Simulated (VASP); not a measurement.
A run of VASP 6.6.1:

INCAR

```
ALGO = Normal ; EDIFF = 1E-6
ENCUT = 700 ; GGA = PE
GGA_COMPAT = F ; ISIF = 2
ISMEAR = 0 ; LASPH = T
LCHARG = T ; LELF = T
LREAL = F ; LVHAR = T
LWAVE = F ; NBANDS = 52
NELM = 120 ; PREC = Accurate
SIGMA = 0.1
```

File KPOINTS:

```
k-points
0
Gamma
  6 6 6
```

POSCAR

```
Cd3Cl3O
1.0
    3.9116054197      2.2583664420      3.1282752040
   -3.9116054197      2.2583664420      3.1282752040
    0.0000000000     -4.5167328841      3.1282752040
Cd Cl O
3 3 1
Direct
    0.5087777859      0.0686826763      0.5087777859
    0.5087777859      0.5087777859      0.0686826763
    0.0686826763      0.5087777859      0.5087777859
    0.9856892775      0.9856892775      0.4826757011
    0.4826757011      0.9856892775      0.9856892775
    0.9856892775      0.4826757011      0.9856892775
    0.4611928637      0.4611928637      0.4611928637
```

Potentials or basis: VASP PAW PBE potentials, release 64 (Cd_sv_GW, Cl, O).

Run with:

```console
$ cat potpaw_PBE.64/Cd_sv_GW/POTCAR potpaw_PBE.64/Cl/POTCAR potpaw_PBE.64/O/POTCAR > POTCAR
$ mpirun -np 1 vasp_std > vasp.out
```

Hardware: 1 thread of Intel(R) Xeon(R) Platinum 8259CL CPU @ 2.50GHz (Skylake/Cascade Lake), with other jobs on the host.

Problem. How long does it take, and how much memory?

Solution. Run time: 9.1 min on 1 thread of Intel(R) Xeon(R) Platinum 8259CL CPU @ 2.50GHz (Skylake/Cascade Lake) (shared host), peak memory 0.58 GiB. Counts: scf iterations 15, k points 32.
